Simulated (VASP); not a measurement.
# Ge (Fd-3m) in VASP: single point with PBE

Aim: the single point of Ge with PBE.

Program: VASP 6.6.1. These are calculated values, not measurements. Logs are shortened: lines on timing, memory, paths and dates and some standing lists are left out, and cuts for length are marked.

## Step 1: The cell of the first run

The structure is cubic, space group Fd-3m (No. 227). The conventional cell has a = 5.762 Å, b = 5.762 Å, c = 5.762 Å, α = 90.00°, β = 90.00°, γ = 90.00°. Within 3.3 Å of Ge (site symmetry -43m) lie 4 Ge at 2.49 Å.

## Step 2: Single point, PBE

POSCAR reads:

```
Ge
1.0
    0.0000000000      2.8807770170      2.8807770170
    2.8807770170      0.0000000000      2.8807770170
    2.8807770170      2.8807770170      0.0000000000
Ge
2
Direct
    0.0000000000      0.0000000000      0.0000000000
    0.2500000000      0.2500000000      0.2500000000
```

INCAR.step1 reads:

```
SYSTEM = Ge
  PREC = Accurate
  ENCUT = 410
  EDIFF = 1E-6
  ISMEAR = 0
  SIGMA = 0.1
  LREAL = .FALSE.
  LASPH = .TRUE.
  NELM = 120
  ALGO = Normal
  ISIF = 2
  LWAVE = .FALSE.
  LCHARG = .TRUE.
  GGA = PE
  NBANDS = 21
  GGA_COMPAT = .FALSE.
  NEDOS = 2001
  LORBIT = 11
```

KPOINTS.step1 reads:

```
Automatic mesh
0
G
  12 12 12
  0 0 0
```

INCAR.step2 reads:

```
SYSTEM = Ge
  PREC = Accurate
  ENCUT = 410
  EDIFF = 1E-6
  ISMEAR = -5
  SIGMA = 0.1
  LREAL = .FALSE.
  LASPH = .TRUE.
  NELM = 120
  ALGO = Normal
  ISIF = 2
  LWAVE = .FALSE.
  LCHARG = .FALSE.
  GGA = PE
  LORBIT = 11
  NEDOS = 1001
  ICHARG = 11
  GGA_COMPAT = .FALSE.
```

KPOINTS.step2 reads:

```
Automatic mesh
0
G
  18 18 18
  0 0 0
```

Potentials or basis: VASP PAW PBE potentials, release 64 (Ge_d).

Command:

```
cat potpaw_PBE.64/Ge_d/POTCAR > POTCAR
cp INCAR.step1 INCAR
cp KPOINTS.step1 KPOINTS
mpirun -np 1 vasp_std > vasp.out
cp INCAR.step2 INCAR
cp KPOINTS.step2 KPOINTS
mpirun -np 1 vasp_std > vasp.out
```

OUTCAR:

```text
SYSTEM = Ge
   PREC = Accurate
   ENCUT = 410
   EDIFF = 1E-6
   ISMEAR = -5
   LREAL = .FALSE.
   LASPH = .TRUE.
   NELM = 120
   ISIF = 2
   GGA = PE
   LORBIT = 11
   ICHARG = 11

 ion  position               nearest neighbor table
   1  0.000  0.000  0.000-   2 2.49   2 2.49   2 2.49   2 2.49
   2  0.250  0.250  0.250-   1 2.49   1 2.49   1 2.49   1 2.49

  LATTYP: Found a face centered cubic cell.
 ALAT       =     5.7615540340

  Lattice vectors:

 A1 = (   0.0000000000,   2.8807770170,   2.8807770170)
 A2 = (   2.8807770170,   0.0000000000,   2.8807770170)
 A3 = (   2.8807770170,   2.8807770170,   0.0000000000)

Analysis of symmetry for initial positions (statically):
=====================================================================
 Subroutine PRICEL returns:
 Original cell was already a primitive cell.

 Routine SETGRP: Setting up the symmetry group for a
 face centered cubic supercell.

 Subroutine GETGRP returns: Found 48 space group operations
 (whereof 24 operations were pure point group operations)
 out of a pool of 48 trial point group operations.

The static configuration has the point symmetry T_d .
 The point group associated with its full space group is O_h .

Analysis of symmetry for dynamics (positions and initial velocities):
=====================================================================
 Subroutine PRICEL returns:
 Original cell was already a primitive cell.

 Routine SETGRP: Setting up the symmetry group for a
 face centered cubic supercell.

 Subroutine GETGRP returns: Found 48 space group operations
 (whereof 24 operations were pure point group operations)
 out of a pool of 48 trial point group operations.

The dynamic configuration has the point symmetry T_d .
 The point group associated with its full space group is O_h .

 Subroutine INISYM returns: Found 48 space group operations
 (whereof 24 operations are pure point group operations),
 and found     1 'primitive' translations

----------------------------------------------------------------------------------------

                                     Primitive cell

  volume of cell :      47.8144

  direct lattice vectors                    reciprocal lattice vectors
     0.000000000  2.880777017  2.880777017    -0.173564284  0.173564284  0.173564284
     2.880777017  0.000000000  2.880777017     0.173564284 -0.173564284  0.173564284
     2.880777017  2.880777017  0.000000000     0.173564284  0.173564284 -0.173564284

  length of vectors
     4.074033928  4.074033928  4.074033928     0.300622158  0.300622158  0.300622158

  position of ions in fractional coordinates (direct lattice)
     0.000000000  0.000000000  0.000000000
     0.250000000  0.250000000  0.250000000

  ion indices of the primitive-cell ions
   primitive index   ion index
                 1           1
                 2           2

----------------------------------------------------------------------------------------

 KPOINTS: Automatic mesh

Automatic generation of k-mesh.
 Grid dimensions read from file:
 generate k-points for:   18   18   18

 Generating k-lattice:

  Cartesian coordinates                     Fractional coordinates (reciprocal lattice)
    -0.009642460  0.009642460  0.009642460     0.055555556  0.000000000  0.000000000
     0.009642460 -0.009642460  0.009642460     0.000000000  0.055555556  0.000000000
     0.009642460  0.009642460 -0.009642460     0.000000000  0.000000000  0.055555556

  Length of vectors
     0.016701231  0.016701231  0.016701231

  Shift w.r.t. Gamma in fractional coordinates (k-lattice)
     0.000000000  0.000000000  0.000000000

 TETIRR: Found    806 inequivalent tetrahedra from    34992

 Subroutine IBZKPT returns following result:
 ===========================================

 Found    195 irreducible k-points:

 Following reciprocal coordinates:
            Coordinates               Weight
  0.000000  0.000000  0.000000      1.000000
  0.055556  0.000000  0.000000      8.000000
  0.111111  0.000000  0.000000      8.000000
  0.166667  0.000000  0.000000      8.000000
  0.222222  0.000000  0.000000      8.000000
  0.277778  0.000000  0.000000      8.000000
[... 16 lines left out ...]
 -0.277778  0.055556  0.000000     24.000000
 -0.222222  0.055556  0.000000     24.000000
 [... further k-points ...]
   k-points           NKPTS =    195   k-points in BZ     NKDIM =    195   number of bands    NBANDS=     18
   number of dos      NEDOS =   1001   number of ions     NIONS =      2
   total plane-waves  NPLWV =  21952
   dimension x,y,z NGX =    28 NGY =   28 NGZ =   28
   dimension x,y,z NGXF=    56 NGYF=   56 NGZF=   56
   ions per type =               2
   NGX,Y,Z   is equivalent  to a cutoff of  11.43, 11.43, 11.43 a.u.
   NGXF,Y,Z  is equivalent  to a cutoff of  22.85, 22.85, 22.85 a.u.
 SYSTEM =  Ge
   PREC   = accura    normal or accurate (medium, high low for compatibility)
   ISTART =      0    job   : 0-new  1-cont  2-samecut
   ICHARG =     11    charge: 1-file 2-atom 10-const
   ISPIN  =      1    spin polarized calculation?
   LNONCOLLINEAR =      F non collinear calculations
   LSORBIT =      F    spin-orbit coupling
   LASPH  =      T    aspherical Exc in radial PAW
   ENCUT  =  410.0 eV  30.13 Ry    5.49 a.u.   6.73  6.73  6.73*2*pi/ulx,y,z
   NELM   =    120;   NELMIN=  2; NELMDL=  0     # of ELM steps
   EDIFF  = 0.1E-05   stopping-criterion for ELM
   LREAL  =      F    real-space projection
   EDIFFG = 0.1E-04   stopping-criterion for IOM
   NSW    =      0    number of steps for IOM
   IBRION =     -1    ionic relax: 0-MD 1-quasi-New 2-CG
   NFREE  =      0    steps in history (QN), initial steepest desc. (CG)
   ISIF   =      2    stress and relaxation
   ISYM   =      2    0-nonsym 1-usesym 2-fastsym
   POTIM  = 0.5000    time-step for ionic-motion
   TEBEG  =    0.0;   TEEND  =   0.0 temperature during run
   PSTRESS=    0.0 pullay stress
   NELECT =      28.0000    total number of electrons
   NUPDOWN=      -1.0000    fix difference up-down
   EMIN   =  10.00;   EMAX   =-10.00  energy-range for DOS
   EFERMI =   0.00;   METHOD = LEGACY
   ISMEAR =    -5;   SIGMA  =   0.10  broadening in eV -4-tet -1-fermi 0-gaus
   EFERMI_NEDOS =   21; number of points for ismear=-14 and -15
   IALGO  =     38    algorithm
   IMIX   =      4    mixing-type and parameters
     AMIX     =   0.40;   BMIX     =  1.00
     AMIX_MAG =   1.60;   BMIX_MAG =  1.00
  volume/ion in A,a.u.               =      23.91       161.33
  Fermi-wavevector in a.u.,A,eV,Ry     =   1.369645  2.588253 25.523524  1.875926
  Thomas-Fermi vector in A             =   2.495501
   LORBIT       =     11    0 simple, 1 ext, 2 COOP (PROOUT), +10 PAW based schemes
   GGA     = PE    functional components
   LHFCALC =     F    Hartree Fock is set to
   AEXX    =    0.0000 exact exchange contribution
   IVDW    =     0    specifies the selected vdW correction
   LEPSILON=     F    determine dielectric tensor
   LRPA    =     F    only Hartree local field effects (RPA)
 non-spin polarized calculation
 Fermi weights with tetrahedron method with Bloechl corrections
  energy-cutoff  :      410.00
  volume of cell :       47.81
 maximum number of plane-waves:       934

 number of electron      27.9999983 magnetization

 Free energy of the ion-electron system (eV)
  ---------------------------------------------------
  ext. energy  EPLUGINS =         0.00000000
  ---------------------------------------------------
  free energy    TOTEN  =        -9.03795667 eV

  energy without entropy =       -9.03795667  energy(sigma->0) =       -9.03795667

 E-fermi :   4.4723     XC(G=0):  -9.6689

 val. band max:        4.4714151805   @ k =   0.0000   0.0000   0.0000
 cond. band min:       4.4714167681   @ k =   0.0000   0.0000   0.0000
 fundamental gap:      0.0000015877
 Fermi energy:         4.4723024451

 k-point     1 :       0.0000    0.0000    0.0000
  band No.  band energies     occupation
      1     -20.2665      2.00000
      2     -20.2665      2.00000
      3     -20.2665      2.00000
      4     -20.2341      2.00000
      5     -20.2341      2.00000
      6     -20.0520      2.00000
[... 10 lines left out ...]
     17       7.0041      0.00000
     18       7.0041      0.00000

 k-point     2 :       0.0556    0.0000    0.0000
  band No.  band energies     occupation
      1     -20.2684      2.00000
      2     -20.2684      2.00000
      3     -20.2662      2.00000
      4     -20.2320      2.00000
      5     -20.2320      2.00000
      6     -20.0556      2.00000
[... 10 lines left out ...]
     17       7.1014      0.00000
     18       7.1396      0.00000

 k-point     3 :       0.1111    0.0000    0.0000
  band No.  band energies     occupation
      1     -20.2724      2.00000
      2     -20.2724      2.00000
      3     -20.2647      2.00000
      4     -20.2264      2.00000
      5     -20.2264      2.00000
      6     -20.0615      2.00000
[... 10 lines left out ...]
     17       7.3492      0.00000
     18       7.6283      0.00000

 k-point     4 :       0.1667    0.0000    0.0000
  band No.  band energies     occupation
      1     -20.2767      2.00000
      2     -20.2767      2.00000
      3     -20.2627      2.00000
      4     -20.2196      2.00000
      5     -20.2196      2.00000
      6     -20.0675      2.00000
[... 10 lines left out ...]
     17       7.6558      0.00000
     18       8.4110      0.00000

 k-point     5 :       0.2222    0.0000    0.0000
  band No.  band energies     occupation
      1     -20.2806      2.00000
      2     -20.2806      2.00000
      3     -20.2604      2.00000
      4     -20.2129      2.00000
      5     -20.2129      2.00000
      6     -20.0729      2.00000
[... 10 lines left out ...]
     17       7.9316      0.00000
     18       9.3237      0.00000

 k-point     6 :       0.2778    0.0000    0.0000
  band No.  band energies     occupation
      1     -20.2836      2.00000
      2     -20.2836      2.00000
      3     -20.2575      2.00000
      4     -20.2072      2.00000
      5     -20.2072      2.00000
      6     -20.0772      2.00000
[... 10 lines left out ...]
     17       8.1156      0.00000
     18      10.2881      0.00000

 k-point     7 :       0.3333    0.0000    0.0000
  band No.  band energies     occupation
      1     -20.2856      2.00000
      2     -20.2856      2.00000
      3     -20.2549      2.00000
      4     -20.2028      2.00000
      5     -20.2028      2.00000
      6     -20.0802      2.00000
[... 10 lines left out ...]
     17       8.1974      0.00000
     18      11.2208      0.00000

 k-point     8 :       0.3889    0.0000    0.0000
  band No.  band energies     occupation
      1     -20.2871      2.00000
      2     -20.2871      2.00000
      3     -20.2528      2.00000
      4     -20.2000      2.00000
      5     -20.2000      2.00000
      6     -20.0821      2.00000
[... 10 lines left out ...]
     17       8.2107      0.00000
     18      11.6396      0.00000
[... 229 lines left out ...]
     17       8.3357      0.00000
     18      11.7081      0.00000

 k-point    20 :      -0.4444    0.0556    0.0000
  band No.  band energies     occupation
      1     -20.2902      2.00000
      2     -20.2888      2.00000
      3     -20.2476      2.00000
      4     -20.1978      2.00000
      5     -20.1953      2.00000
      6     -20.0861      2.00000
[... 10 lines left out ...]
     17       8.2767      0.00000
     18      11.7221      0.00000

 k-point    21 :      -0.3889    0.0556    0.0000
  band No.  band energies     occupation
      1     -20.2889      2.00000
      2     -20.2889      2.00000
      3     -20.2490      2.00000
      4     -20.2002      2.00000
      5     -20.1953      2.00000
      6     -20.0871      2.00000
[... 10 lines left out ...]
     17       8.2387      0.00000
     18      11.6772      0.00000

 k-point    22 :      -0.3333    0.0556    0.0000
  band No.  band energies     occupation
      1     -20.2883      2.00000
      2     -20.2870      2.00000
      3     -20.2515      2.00000
      4     -20.2035      2.00000
      5     -20.1970      2.00000
      6     -20.0869      2.00000
[... 10 lines left out ...]
     17       8.2975      0.00000
     18      11.2532      0.00000

 k-point    23 :      -0.2778    0.0556    0.0000
  band No.  band energies     occupation
      1     -20.2868      2.00000
      2     -20.2844      2.00000
      3     -20.2548      2.00000
      4     -20.2076      2.00000
      5     -20.2006      2.00000
      6     -20.0849      2.00000
[... 10 lines left out ...]
     17       8.2879      0.00000
     18      10.4568      0.00000

 k-point    24 :      -0.2222    0.0556    0.0000
  band No.  band energies     occupation
      1     -20.2843      2.00000
      2     -20.2808      2.00000
      3     -20.2584      2.00000
      4     -20.2128      2.00000
      5     -20.2060      2.00000
      6     -20.0811      2.00000
[... 10 lines left out ...]
     17       8.1385      0.00000
     18       9.6371      0.00000

 [... further k-points ...]

------------------------ aborting loop because EDIFF is reached ----------------------------------------

  FORCE on cell =-STRESS in cart. coord.  units (eV):
  Direction    XX          YY          ZZ          XY          YZ          ZX
  --------------------------------------------------------------------------------------
  -------------------------------------------------------------------------------------
  Total       -0.2038605     -0.2038605     -0.2038605     -0.0000000      0.0000000      0.0000000
  in kB       -6.8310075     -6.8310075     -6.8310075     -0.0000000      0.0000000      0.0000000
  external PRESSURE =      -6.8310075 kB  Pullay stress =       0.0000000 kB

 VOLUME and BASIS-vectors are now :
 -----------------------------------------------------------------------------
  energy-cutoff  :      410.00
  volume of cell :       47.81
      direct lattice vectors                 reciprocal lattice vectors
     0.000000000  2.880777017  2.880777017    -0.173564284  0.173564284  0.173564284
     2.880777017  0.000000000  2.880777017     0.173564284 -0.173564284  0.173564284
     2.880777017  2.880777017  0.000000000     0.173564284  0.173564284 -0.173564284

 POSITION                                       TOTAL-FORCE (eV/Angst)
 -----------------------------------------------------------------------------------
      0.00000      0.00000      0.00000         0.000000     -0.000000      0.000000
      1.44039      1.44039      1.44039        -0.000000      0.000000     -0.000000
 -----------------------------------------------------------------------------------
    total drift:                                0.000000      0.000000      0.000000

  FREE ENERGIE OF THE ION-ELECTRON SYSTEM (eV)
  ---------------------------------------------------
  free  energy   TOTEN  =        -9.0379566749 eV

  energy  without entropy=       -9.0379566749  energy(sigma->0) =       -9.03795667

 total charge

# of ion       s       p       d       tot
------------------------------------------
    1        1.136   1.209  10.015  12.361
    2        1.136   1.209  10.015  12.361
--------------------------------------------------
tot          2.273   2.417  20.031  24.721
```

Wall time 2.2 min (1 thread of Intel Xeon (Emerald Rapids), shared host); peak memory 0.21 GiB.

What came out:

```
Valence electrons inside the program's atomic spheres : Ge 12.36
```
